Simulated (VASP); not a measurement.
# Ti2Si5 in VASP: relaxation of the atoms with PBEsol

Aim: the relaxation of the atoms of Ti2Si5 with PBEsol.

All numbers are computed with VASP 6.6.1; they aren't measurements. Logs are shortened: lines on timing, memory, paths and dates and some standing lists are left out, and cuts for length are marked.

## (1) The cell of the first run

The cell holds a slab with vacuum, 14 atoms: a = 3.517 Å, b = 3.556 Å, c = 30.356 Å, α = 90.00°, β = 90.00°, γ = 90.00°.

## (2) Relaxation of the atoms, PBEsol

Contents of INCAR:

```
SYSTEM = Ti2Si5
PREC = Accurate
ENCUT = 520
EDIFF = 1E-7
ISMEAR = 0
SIGMA = 0.1
LREAL = .FALSE.
LASPH = .TRUE.
NELM = 80
ALGO = Normal
ISIF = 2
LWAVE = .FALSE.
LCHARG = .FALSE.
LDIPOL = .TRUE.
IDIPOL = 3
DIPOL = 0.5 0.5 0.500
GGA = PS
IBRION = 2
NSW = 90
EDIFFG = -0.03
KPAR = 4
```

Contents of KPOINTS:

```
regular mesh
0
G
  8 8 1
  0 0 0
```

Contents of POSCAR:

```
Ti2Si5
1.0
    3.5170496056      0.0000000000      0.0000000000
    0.0000000000      3.5556151837      0.0000000000
    0.0000000000      0.0000000000     30.3557281173
Si Ti
10 4
Selective dynamics
Direct
    0.0000000000      0.2500000000      0.2800130495  F F F
    0.5000000000      0.7500000000      0.2802594700  F F F
    0.0000000000      0.7500000000      0.3636904965  F F F
    0.0000000000      0.2500000000      0.4164457632  F F F
    0.5000000000      0.2500000000      0.4998767897  T T T
    0.0000000000      0.7500000000      0.5001232103  T T T
    0.5000000000      0.7500000000      0.5835542368  T T T
    0.5000000000      0.2500000000      0.6363095035  T T T
    0.0000000000      0.2500000000      0.7197405300  T T T
    0.5000000000      0.7500000000      0.7199869505  T T T
    0.5000000000      0.2500000000      0.3450036521  F F F
    0.5000000000      0.7500000000      0.4351326076  F F F
    0.0000000000      0.2500000000      0.5648673924  T T T
    0.0000000000      0.7500000000      0.6549963479  T T T
```

Potentials or basis: VASP PAW PBE potentials, release 64 (Si, Ti_sv).

Started as:

```
$ cat potpaw_PBE.64/Si/POTCAR potpaw_PBE.64/Ti_sv/POTCAR > POTCAR
$ mpirun -np 4 vasp_std > vasp.out
```

OUTCAR:

```text
SYSTEM = Ti2Si5
   PREC = Accurate
   ENCUT = 520
   EDIFF = 1E-7
   ISMEAR = 0
   LREAL = .FALSE.
   LASPH = .TRUE.
   NELM = 80
   ISIF = 2
   GGA = PS
   IBRION = 2
   NSW = 90
   EDIFFG = -0.03

 ion  position               nearest neighbor table
   1  0.000  0.250  0.280-   2 2.50   2 2.50   2 2.50   2 2.50  11 2.64  11 2.64   3 3.10   3 3.10

   2  0.500  0.750  0.280-   1 2.50   1 2.50   1 2.50   1 2.50  11 2.65  11 2.65   3 3.08   3 3.08

   3  0.000  0.750  0.364-   4 2.39   4 2.39  11 2.56  11 2.56  11 2.56  11 2.56  12 2.79  12 2.79
                             2 3.08   2 3.08   1 3.10   1 3.10
   4  0.000  0.250  0.416-   3 2.39   3 2.39  12 2.56  12 2.56  12 2.56  12 2.56  11 2.79  11 2.79
                             5 3.08   5 3.08   6 3.10   6 3.10
   5  0.500  0.250  0.500-   6 2.50   6 2.50   6 2.50   6 2.50  13 2.64  13 2.64  12 2.65  12 2.65
                             4 3.08   4 3.08   7 3.10   7 3.10
   6  0.000  0.750  0.500-   5 2.50   5 2.50   5 2.50   5 2.50  12 2.64  12 2.64  13 2.65  13 2.65
                             7 3.08   7 3.08   4 3.10   4 3.10
   7  0.500  0.750  0.584-   8 2.39   8 2.39  13 2.56  13 2.56  13 2.56  13 2.56  14 2.79  14 2.79
                             6 3.08   6 3.08   5 3.10   5 3.10
   8  0.500  0.250  0.636-   7 2.39   7 2.39  14 2.56  14 2.56  14 2.56  14 2.56  13 2.79  13 2.79
                             9 3.08   9 3.08  10 3.10  10 3.10
   9  0.000  0.250  0.720-  10 2.50  10 2.50  10 2.50  10 2.50  14 2.65  14 2.65   8 3.08   8 3.08

  10  0.500  0.750  0.720-   9 2.50   9 2.50   9 2.50   9 2.50  14 2.64  14 2.64   8 3.10   8 3.10

  11  0.500  0.250  0.345-   3 2.56   3 2.56   3 2.56   3 2.56   1 2.64   1 2.64   2 2.65   2 2.65
                             4 2.79   4 2.79
  12  0.500  0.750  0.435-   4 2.56   4 2.56   4 2.56   4 2.56   6 2.64   6 2.64   5 2.65   5 2.65
                             3 2.79   3 2.79
  13  0.000  0.250  0.565-   7 2.56   7 2.56   7 2.56   7 2.56   5 2.64   5 2.64   6 2.65   6 2.65
                             8 2.79   8 2.79
  14  0.000  0.750  0.655-   8 2.56   8 2.56   8 2.56   8 2.56  10 2.64  10 2.64   9 2.65   9 2.65
                             7 2.79   7 2.79

  LATTYP: Found a simple orthorhombic cell.
 ALAT       =     3.5170496056
 B/A-ratio  =     1.0109653211
 C/A-ratio  =     8.6310207479

  Lattice vectors:

 A1 = (   3.5170496056,   0.0000000000,   0.0000000000)
 A2 = (   0.0000000000,   3.5556151837,   0.0000000000)
 A3 = (   0.0000000000,   0.0000000000,  30.3557281173)

Analysis of symmetry for initial positions (statically):
=====================================================================
 Subroutine PRICEL returns:
 Original cell was already a primitive cell.

 Routine SETGRP: Setting up the symmetry group for a
 simple orthorhombic supercell.

 Subroutine GETGRP returns: Found  8 space group operations
 (whereof  2 operations were pure point group operations)
 out of a pool of  8 trial point group operations.

The static configuration has the point symmetry C_1h.
 The point group associated with its full space group is D_2h.

Analysis of symmetry for dynamics (positions and initial velocities):
=====================================================================
 Subroutine PRICEL returns:
 Original cell was already a primitive cell.

 Routine SETGRP: Setting up the symmetry group for a
 simple orthorhombic supercell.

 Subroutine GETGRP returns: Found  8 space group operations
 (whereof  2 operations were pure point group operations)
 out of a pool of  8 trial point group operations.

The dynamic configuration has the point symmetry C_1h.
 The point group associated with its full space group is D_2h.

Analysis of constrained symmetry for selective dynamics:
=====================================================================
 Subroutine PRICEL returns:
 Original cell was already a primitive cell.

 Routine SETGRP: Setting up the symmetry group for a
 simple orthorhombic supercell.

 Subroutine GETGRP returns: Found  4 space group operations
 (whereof  2 operations were pure point group operations)
 out of a pool of  8 trial point group operations.

The constrained configuration has the point symmetry C_1h.
 The point group associated with its full space group is C_2v.

 Subroutine INISYM returns: Found  4 space group operations
[... 104 lines left out ...]
   total plane-waves  NPLWV = 188160
   dimension x,y,z NGX =    28 NGY =   28 NGZ =  240
   dimension x,y,z NGXF=    56 NGYF=   56 NGZF=  480
   ions per type =              10   4
   NGX,Y,Z   is equivalent  to a cutoff of  13.24, 13.09, 13.14 a.u.
   NGXF,Y,Z  is equivalent  to a cutoff of  26.47, 26.18, 26.29 a.u.
 SYSTEM =  Ti2Si5
   PREC   = accura    normal or accurate (medium, high low for compatibility)
   ISTART =      0    job   : 0-new  1-cont  2-samecut
   ICHARG =      2    charge: 1-file 2-atom 10-const
   ISPIN  =      1    spin polarized calculation?
   LNONCOLLINEAR =      F non collinear calculations
   LSORBIT =      F    spin-orbit coupling
   LASPH  =      T    aspherical Exc in radial PAW
   ENCUT  =  520.0 eV  38.22 Ry    6.18 a.u.   6.54  6.61 56.44*2*pi/ulx,y,z
   NELM   =     80;   NELMIN=  2; NELMDL= -5     # of ELM steps
   EDIFF  = 0.1E-06   stopping-criterion for ELM
   LREAL  =      F    real-space projection
   EDIFFG = -.3E-01   stopping-criterion for IOM
   NSW    =     90    number of steps for IOM
   IBRION =      2    ionic relax: 0-MD 1-quasi-New 2-CG
   NFREE  =      1    steps in history (QN), initial steepest desc. (CG)
   ISIF   =      2    stress and relaxation
   ISYM   =      2    0-nonsym 1-usesym 2-fastsym
   POTIM  = 0.5000    time-step for ionic-motion
   TEBEG  =    0.0;   TEEND  =   0.0 temperature during run
   PSTRESS=    0.0 pullay stress
   NELECT =      88.0000    total number of electrons
   NUPDOWN=      -1.0000    fix difference up-down
   EMIN   =  10.00;   EMAX   =-10.00  energy-range for DOS
   EFERMI =   0.00;   METHOD = LEGACY
   ISMEAR =     0;   SIGMA  =   0.10  broadening in eV -4-tet -1-fermi 0-gaus
   EFERMI_NEDOS =   21; number of points for ismear=-14 and -15
   IALGO  =     38    algorithm
   IMIX   =      4    mixing-type and parameters
     AMIX     =   0.40;   BMIX     =  1.00
     AMIX_MAG =   1.60;   BMIX_MAG =  1.00
  volume/ion in A,a.u.               =      27.11       182.98
  Fermi-wavevector in a.u.,A,eV,Ry     =   1.005675  1.900451 13.760697  1.011383
  Thomas-Fermi vector in A             =   2.138370
   LORBIT       =      0    0 simple, 1 ext, 2 COOP (PROOUT), +10 PAW based schemes
   GGA     = PS    functional components
   LHFCALC =     F    Hartree Fock is set to
   AEXX    =    0.0000 exact exchange contribution
   IVDW    =     0    specifies the selected vdW correction
   LEPSILON=     F    determine dielectric tensor
   LRPA    =     F    only Hartree local field effects (RPA)
 conjugate gradient relaxation of ions
 non-spin polarized calculation
 Gauss-broadening in eV      SIGMA  =   0.10
  energy-cutoff  :      520.00
  volume of cell :      379.61
 maximum number of plane-waves:     10309
 NGX is ok and might be reduce to    28

--------------------------------------- Ionic step        1  -------------------------------------------

 number of electron      88.0000009 magnetization

 Free energy of the ion-electron system (eV)
  ---------------------------------------------------
  ext. energy  EPLUGINS =         0.00000000
  ---------------------------------------------------
  free energy    TOTEN  =       -96.05778749 eV

  energy without entropy =      -96.02434476  energy(sigma->0) =      -96.04106612

------------------------ aborting loop because EDIFF is reached ----------------------------------------

  FORCE on cell =-STRESS in cart. coord.  units (eV):
  Direction    XX          YY          ZZ          XY          YZ          ZX
  --------------------------------------------------------------------------------------
  -------------------------------------------------------------------------------------
  Total       -2.1284824     -2.9003311      3.2056526      0.0000000      0.0000000      0.0000000
  in kB       -8.9835244    -12.2412074     13.5298549      0.0000000      0.0000000      0.0000000
  external PRESSURE =      -2.5649590 kB  Pullay stress =       0.0000000 kB
[... 125 lines left out ...]
  FREE ENERGIE OF THE ION-ELECTRON SYSTEM (eV)
  ---------------------------------------------------
  free  energy   TOTEN  =       -96.1284508405 eV

  energy  without entropy=      -96.0992569490  energy(sigma->0) =      -96.11385389

[... ionic steps 4 to 16 ...]

--------------------------------------- Ionic step       17  -------------------------------------------

 number of electron      88.0000012 magnetization

------------------------ aborting loop because EDIFF is reached ----------------------------------------
[... 85 lines left out ...]
  FREE ENERGIE OF THE ION-ELECTRON SYSTEM (eV)
  ---------------------------------------------------
  free  energy   TOTEN  =       -96.1367116033 eV

  energy  without entropy=      -96.1073611566  energy(sigma->0) =      -96.12203638

 dipolmoment           0.000000      0.000000      0.006784 electrons x Angstroem

--------------------------------------- Ionic step       19  -------------------------------------------

 number of electron      88.0000012 magnetization

 dipolmoment           0.000000      0.000000     -0.000782 electrons x Angstroem

 Free energy of the ion-electron system (eV)
  ---------------------------------------------------
  ext. energy  EPLUGINS =         0.00000000
  ---------------------------------------------------
  free energy    TOTEN  =       -96.13693215 eV

  energy without entropy =      -96.10759637  energy(sigma->0) =      -96.12226426

 E-fermi :   2.8338     XC(G=0):  -6.6518

 val. band max:        2.8212814261   @ k =   0.1250   0.1250   0.0000
 cond. band min:       2.8519745425   @ k =   0.2500   0.0000   0.0000
 fundamental gap:      0.0306931165
 Fermi energy:         2.8338107238

 k-point     1 :       0.0000    0.0000    0.0000
  band No.  band energies     occupation
      1     -53.5865      2.00000
      2     -53.5574      2.00000
      3     -53.5086      2.00000
      4     -53.5057      2.00000
      5     -30.0239      2.00000
      6     -30.0133      2.00000
[... 1309 lines left out ...]
     51       4.7781      0.00000
     52       4.8294      0.00000

 [... further k-points ...]

------------------------ aborting loop because EDIFF is reached ----------------------------------------

 vacuum level on the upper side and lower side of the slab       (xc-potential included)        -0.021        -0.007

  FORCE on cell =-STRESS in cart. coord.  units (eV):
  Direction    XX          YY          ZZ          XY          YZ          ZX
  --------------------------------------------------------------------------------------
  -------------------------------------------------------------------------------------
  Total       -2.6555267     -3.7850120      1.5861844      0.0000000      0.0000000      0.0000000
  in kB      -11.2079804    -15.9751130      6.6946881      0.0000000      0.0000000      0.0000000
  external PRESSURE =      -6.8294684 kB  Pullay stress =       0.0000000 kB
[... 29 lines left out ...]
  FREE ENERGIE OF THE ION-ELECTRON SYSTEM (eV)
  ---------------------------------------------------
  free  energy   TOTEN  =       -96.1369321541 eV

  energy  without entropy=      -96.1075963692  energy(sigma->0) =      -96.12226426

 reached required accuracy - stopping structural energy minimisation

 vacuum level on the upper side and lower side of the slab         8.019         8.033
```

Wall time 35 min (4 MPI ranks of Intel Xeon 6975P-C (Granite Rapids), shared host); peak memory 0.74 GiB.

What came out:

```yaml
Free_energy: -96.1369 eV
Energy_gained_by_relaxing: 5.7 meV/atom
Ionic_steps: 19
Band_gap_on_the_k_mesh: zero (bands 44 and 45 overlap by 1.22 eV)
```

Step by step:
| step | energy change (eV) | largest force on free atoms (eV/Å) | pressure (GPa) |
| --- | --- | --- | --- |
| 1 | 0.0000 | 0.9350 | -0.26 |
| 2 | -0.0509 | 0.4396 | -0.37 |
| 3 | -0.0707 | 0.1274 | -0.45 |
| 4 | -0.0707 | 0.1364 | -0.45 |
| 5 | -0.0729 | 0.0783 | -0.46 |
| 6 | -0.0742 | 0.0746 | -0.46 |
| 7 | -0.0752 | 0.0596 | -0.47 |
| 8 | -0.0756 | 0.0679 | -0.49 |
| 9 | -0.0764 | 0.0502 | -0.50 |
| 10 | -0.0771 | 0.0406 | -0.52 |
| 11 | -0.0765 | 0.1277 | -0.56 |
| 12 | -0.0772 | 0.0614 | -0.53 |
| 13 | -0.0779 | 0.0452 | -0.57 |
| 14 | -0.0780 | 0.0476 | -0.58 |
| 15 | -0.0783 | 0.0370 | -0.60 |
| 16 | -0.0788 | 0.0329 | -0.65 |
| 17 | -0.0784 | 0.0777 | -0.73 |
| 18 | -0.0789 | 0.0463 | -0.67 |
| 19 | -0.0791 | 0.0090 | -0.68 |

Final structure:
```xyz
14
Lattice="3.5170 0.0000 0.0000 0.0000 3.5556 0.0000 0.0000 0.0000 30.3557" Properties=species:S:1:pos:R:3 pbc="T T T"
Si    0.0000    0.8889    8.5000
Si    1.7585    2.6667    8.5075
Si    0.0000    2.6667   11.0401
Si    0.0000    0.8889   12.6415
Si    1.7585    0.8889   15.1783
Si    0.0000    2.6667   15.1914
Si    1.7585    2.6667   17.7634
Si    1.7585    0.8889   19.4332
Si    0.0000    0.8889   21.9021
Si    1.7585    2.6667   21.9857
Ti    1.7585    0.8889   10.4728
Ti    1.7585    2.6667   13.2088
Ti    0.0000    0.8889   17.1442
Ti    0.0000    2.6667   19.8441
```

Caveat: the PAW data sets were made with another functional, which shifts forces and pressure a little.

The gap in the log of VASP goes by the Fermi energy; the results here count the filled bands.